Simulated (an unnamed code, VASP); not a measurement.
**NiMoIrPdW in VASP and in the unnamed code**

```xyz
5
Lattice="2.7662 0.0000 0.0000 -1.3831 2.3956 0.0000 0.0000 0.0000 11.0229" Properties=species:S:1:pos:R:3 pbc="T T T"
Ni    0.0000    1.5971    6.5820
Mo    0.0000    0.0000    4.5276
Pd    1.3831    0.7985    8.7654
Ir    1.3831    0.7985    2.2002
W     0.0000    1.5971   10.9936
```

Alike in both runs: task relaxation of cell and atoms; functional PBE; dispersion D4; k mesh 8 × 8 × 2; occupations fermi-dirac, width 0.05 eV; collinear spin.

|  | VASP | unnamed code |
| --- | --- | --- |
| version | VASP 6.6.1 | unnamed code |
| potentials or method | VASP PAW PBE potentials, release 64 (Ni, Mo_sv, Pd, Ir, W_sv) | unnamed-code PAW |
| plane-wave cutoff (eV) | 600 | 420 |
| valence electrons in the cell | 57 | 81 |

VASP gave:

```
gap on the k mesh at the Fermi level, each at its own relaxed structure (eV)  : none
net moment per atom (μB)                                                      : 0.00
relaxed volume (Å³/atom)                                                      : 14.32
relaxed length of the cell vector where the two differ most in proportion (Å) : 2.747
```

**Question.** Which values does the unnamed code return?

**Answer.** gap on the k mesh at the Fermi level, each at its own relaxed structure (eV): none; net moment per atom (μB): 0.00; relaxed volume (Å³/atom): 14.31; relaxed length of the cell vector where the two differ most in proportion (Å): 2.746.

A gap of «none» marks a metal or a gap that the smearing closes. VASP's potentials hold 57 valence electrons a cell and the unnamed code's 81, so a difference there can come from the potentials and not from the codes.

Spin-orbit coupling is off throughout. Noted on the unnamed code's run: the plane-wave basis is chosen anew once the cell has moved, so the energies of steps on either side of that aren't comparable.

How long it took:

- unnamed code: 17 s of wall time on 8 threads of an Intel Xeon Platinum 8581C (Emerald Rapids), started by `dft run input.yaml --threads 8 --pin off --max-ram 20480MiB --backend cpu --events-out ev --progress --plain --runs-dir out`.

Each time is that of a single run on a shared host, so it is rough. The unnamed code's time covers its whole relaxation, of 6 steps. The unnamed code was a development build.
